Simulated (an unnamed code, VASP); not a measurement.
**AlC: VASP beside the unnamed code**

```
CELL_PARAMETERS angstrom
0.00000 2.13489 2.13489
2.13489 0.00000 2.13489
2.13489 2.13489 0.00000
ATOMIC_POSITIONS crystal
Al 0.50000 0.50000 0.50000
C 0.00000 0.00000 0.00000
```

Change from the starting cell: the structure that the rattled CuAu (L1_0) type (P4/mmm, No. 123) fell into.

Alike in both runs: task relaxation of cell and atoms; functional PBE; k mesh 22 × 22 × 22; occupations gaussian, width 0.1 eV; no spin polarisation.

|  | VASP | unnamed code |
| --- | --- | --- |
| version | VASP 6.6.1 | unnamed code |
| potentials or method | VASP PAW PBE potentials, release 64 (Al, C) | scalar-relativistic, plane waves, PAW |
| plane-wave cutoff (eV) | 600 | 420 |
| valence electrons in the cell | 7 | 7 |

|  | VASP | unnamed code | unnamed code less VASP |
| --- | --- | --- | --- |
| gap on the k mesh at the Fermi level, each at its own relaxed structure (eV) | none | none | - |
| relaxed volume (Å³/atom) | 9.71 | 9.73 | +0.016 |
| relaxed length of the cell vector where the two differ most in proportion (Å) | 3.018 | 3.019 | +0.0017 |

A gap of «none» marks a metal or a gap that the smearing closes.

Cost of the runs:

|  | VASP | unnamed code |
| --- | --- | --- |
| wall time | not given | 23 s |
| run on | 1 core | 1 thread |
| processor | Intel Xeon 8259CL | Intel Xeon at 2.5 GHz (Skylake/Cascade Lake) |
| launch command | `mpirun -np 1 vasp_std > vasp.out` | `dft run input.yaml --threads 1 --pin off --max-ram 2560MiB --backend cpu --events-out ev --progress --plain --runs-dir out` |

Each time is that of a single run on a host shared with other jobs, which can slow it. The unnamed code's time covers its whole relaxation, of 2 steps. The unnamed code was a development build. These times show the scale of the cost.
